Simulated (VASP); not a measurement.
# WSO in VASP: notebook, part 2 of 2

VASP 6.6.1. The steps go on from the part before.

## Step 3: Single point, PBE (uniaxial y strain +1.0%)

INCAR reads:

```
PREC = Accurate
ENCUT = 1000
EDIFF = 1E-6
ISMEAR = -1
SIGMA = 0.02
LREAL = F
LASPH = T
NELM = 120
ALGO = Normal
ISIF = 2
LWAVE = F
LCHARG = F
LDIPOL = T
IDIPOL = 3
DIPOL = 0.5 0.5 0.298
GGA = PE
NBANDS = 20
GGA_COMPAT = F
NELMDL = -8
```

KPOINTS reads:

```
Automatic mesh
0
Gamma
  12 12 1
```

POSCAR reads:

```
WSO
1.0
    2.9920685194      0.0000000000      0.0000000000
   -1.4960342597      2.6171194212      0.0000000000
    0.0000000000      0.0000000000     30.2124244000
W O S
1 1 1
Direct
    0.3336242868      0.6672485736      0.3030699131
    0.6663909770      0.3327819540      0.3411082729
    0.6666514028      0.3333028057      0.2494938889
```

Potentials or basis: VASP PAW PBE potentials, release 64 (W_sv, O_h, S).

Run with:

```sh
cat potpaw_PBE.64/W_sv/POTCAR potpaw_PBE.64/O_h/POTCAR potpaw_PBE.64/S/POTCAR > POTCAR
mpirun -np 1 vasp_std > vasp.out
```

OUTCAR:

```text
PREC = Accurate
   ENCUT = 1000
   EDIFF = 1E-6
   ISMEAR = -1
   LREAL = F
   LASPH = T
   NELM = 120
   ISIF = 2
   GGA = PE
   NELMDL = -8

 ion  position               nearest neighbor table
   1  0.334  0.667  0.303-   2 2.08   2 2.08   2 2.09   3 2.37   3 2.37   3 2.38
   2  0.666  0.333  0.341-   1 2.08   1 2.08   1 2.09
   3  0.667  0.333  0.249-   1 2.37   1 2.37   1 2.38

  LATTYP: Found a base centered orthorhombic cell.
 ALAT       =     2.9920685194
 B/A-ratio  =     1.7493713157
 C/A-ratio  =    10.0975041862

  Lattice vectors:

 A1 = (   1.4960342597,  -2.6171194212,   0.0000000000)
 A2 = (   1.4960342597,   2.6171194212,   0.0000000000)
 A3 = (   0.0000000000,   0.0000000000,  30.2124244000)

Analysis of symmetry for initial positions (statically):
=====================================================================
 Subroutine PRICEL returns:
 Original cell was already a primitive cell.

 Routine SETGRP: Setting up the symmetry group for a
 base centered orthorhombic supercell.

 Subroutine GETGRP returns: Found  2 space group operations
 (whereof  2 operations were pure point group operations)
 out of a pool of  8 trial point group operations.

The static configuration has the point symmetry C_1h.

Analysis of symmetry for dynamics (positions and initial velocities):
=====================================================================
 Subroutine PRICEL returns:
 Original cell was already a primitive cell.

 Routine SETGRP: Setting up the symmetry group for a
 base centered orthorhombic supercell.

 Subroutine GETGRP returns: Found  2 space group operations
 (whereof  2 operations were pure point group operations)
 out of a pool of  8 trial point group operations.

The dynamic configuration has the point symmetry C_1h.

 Subroutine INISYM returns: Found  2 space group operations
 (whereof  2 operations are pure point group operations),
 and found     1 'primitive' translations

[... 121 lines left out ...]
   GGA     = PE    functional components
   LHFCALC =     F    Hartree Fock is set to
   AEXX    =    0.0000 exact exchange contribution
   IVDW    =     0    specifies the selected vdW correction
   LEPSILON=     F    determine dielectric tensor
   LRPA    =     F    only Hartree local field effects (RPA)
 non-spin polarized calculation
  energy-cutoff  :     1000.00
  volume of cell :      236.58
 maximum number of plane-waves:     17061
   NGX = 15   NGY = 15   NGZ =155

 dipolmoment           0.000000      0.000000     -0.000012 electrons x Angstroem

 number of electron      26.0000000 magnetization

 dipolmoment           0.000000      0.000000      0.067576 electrons x Angstroem

 Free energy of the ion-electron system (eV)
  ---------------------------------------------------
  ext. energy  EPLUGINS =         0.00000000
  ---------------------------------------------------
  free energy    TOTEN  =       -25.85932764 eV

  energy without entropy =      -25.85932764  energy(sigma->0) =      -25.85932764

 E-fermi :  -2.4924     XC(G=0):  -2.4117

 val. band max:       -3.1359863727   @ k =   0.0000   0.0000   0.0000
 cond. band min:      -1.7003472061   @ k =   0.3333   0.3333   0.0000
 fundamental gap:      1.4356391666
 Fermi energy:        -2.4924403844

 k-point     1 :       0.0000    0.0000    0.0000
  band No.  band energies     occupation
      1     -78.1360      2.00000
      2     -42.4351      2.00000
      3     -42.0971      2.00000
      4     -42.0756      2.00000
      5     -22.7703      2.00000
      6     -18.3071      2.00000
[... 541 lines left out ...]
     19       5.9593      0.00000
     20       6.2328      0.00000

 [... further k-points ...]

------------------------ aborting loop because EDIFF is reached ----------------------------------------

 vacuum level on the upper side and lower side of the slab       (xc-potential included)         0.764        -0.778

  FORCE on cell =-STRESS in cart. coord.  units (eV):
  Direction    XX          YY          ZZ          XY          YZ          ZX
  --------------------------------------------------------------------------------------
  -------------------------------------------------------------------------------------
  Total        0.8507945      0.1513359      1.1645539      0.0000000      0.0011576      0.0000000
  in kB        5.7617526      1.0248773      7.8865946      0.0000000      0.0078397      0.0000000
  external PRESSURE =       4.8910748 kB  Pullay stress =       0.0000000 kB

 VOLUME and BASIS-vectors are now :
 -----------------------------------------------------------------------------
  energy-cutoff  :     1000.00
  volume of cell :      236.58
      direct lattice vectors                 reciprocal lattice vectors
     2.992068519  0.000000000  0.000000000     0.334216945  0.191049746  0.000000000
    -1.496034260  2.617119421  0.000000000     0.000000000  0.382099491  0.000000000
     0.000000000  0.000000000 30.212424400     0.000000000  0.000000000  0.033098966

 POSITION                                       TOTAL-FORCE (eV/Angst)
 -----------------------------------------------------------------------------------
      0.00000      1.74627      9.15648         0.000000      0.011149     -0.144741
      1.49603      0.87093     10.30571         0.000000     -0.007072      0.507140
      1.49603      0.87229      7.53782        -0.000000     -0.004078     -0.362399
 -----------------------------------------------------------------------------------
    total drift:                                0.000000     -0.000201      0.000907

  FREE ENERGIE OF THE ION-ELECTRON SYSTEM (eV)
  ---------------------------------------------------
  free  energy   TOTEN  =       -25.8593276438 eV

  energy  without entropy=      -25.8593276438  energy(sigma->0) =      -25.85932764

 vacuum level on the upper side and lower side of the slab         3.142         1.580
```

OSZICAR:

```text
N       E                     dE             d eps       ncg     rms          rms(c)
DAV:   1     0.273094381034E+03    0.27309E+03   -0.16733E+04  2064   0.166E+03
DAV:   2     0.154272117114E+02   -0.25767E+03   -0.24826E+03  2372   0.280E+02
DAV:   3    -0.274774986274E+02   -0.42905E+02   -0.42438E+02  2604   0.106E+02
[... 19 lines left out ...]
DAV:  23    -0.258593175754E+02   -0.12418E-04   -0.53360E-07  1776   0.365E-03    0.119E-03
DAV:  24    -0.258593220840E+02   -0.45085E-05   -0.20843E-07  1780   0.214E-03    0.515E-04
DAV:  25    -0.258593252791E+02   -0.31951E-05   -0.71765E-08  1524   0.939E-04    0.203E-04
DAV:  26    -0.258593267378E+02   -0.14587E-05   -0.16068E-08  1468   0.535E-04    0.255E-04
DAV:  27    -0.258593276438E+02   -0.90606E-06   -0.14490E-08  1452   0.500E-04
   1 F= -.25859328E+02 E0= -.25859328E+02  d E =-.983490E-16
```

stdout:

```text
POSCAR found type information on POSCAR W O S
 POSCAR found :  3 types and       3 ions
 scaLAPACK will be used
 LDA part: xc-table for (Slater+PW92), standard interpolation
 POSCAR, INCAR and KPOINTS ok, starting setup
 FFT: planning ... GRIDC
 FFT: planning ... GRID_SOFT
 FFT: planning ... GRID
 WAVECAR not read
 entering main loop
```

Wall time 16 min (1 thread of Intel Xeon Platinum 8488C (Sapphire Rapids), shared host); peak memory 1.1 GiB.

What came out:

| Quantity | Value |
| --- | --- |
| Free energy | -25.8593 eV |
| Largest force | 0.507 eV/Å |
| Band gap on the k mesh | 1.44 eV (least direct gap 2.26 eV) |

Forces on the atoms (eV/Å):
```
W    0.000  0.011 -0.145
O    0.000 -0.007  0.507
S    0.000 -0.004 -0.362
```

Caveat: the cell differs from its parent crystal (uniaxial y strain +1.0%); spin-orbit coupling is left out, which moves the levels of the heavy elements.
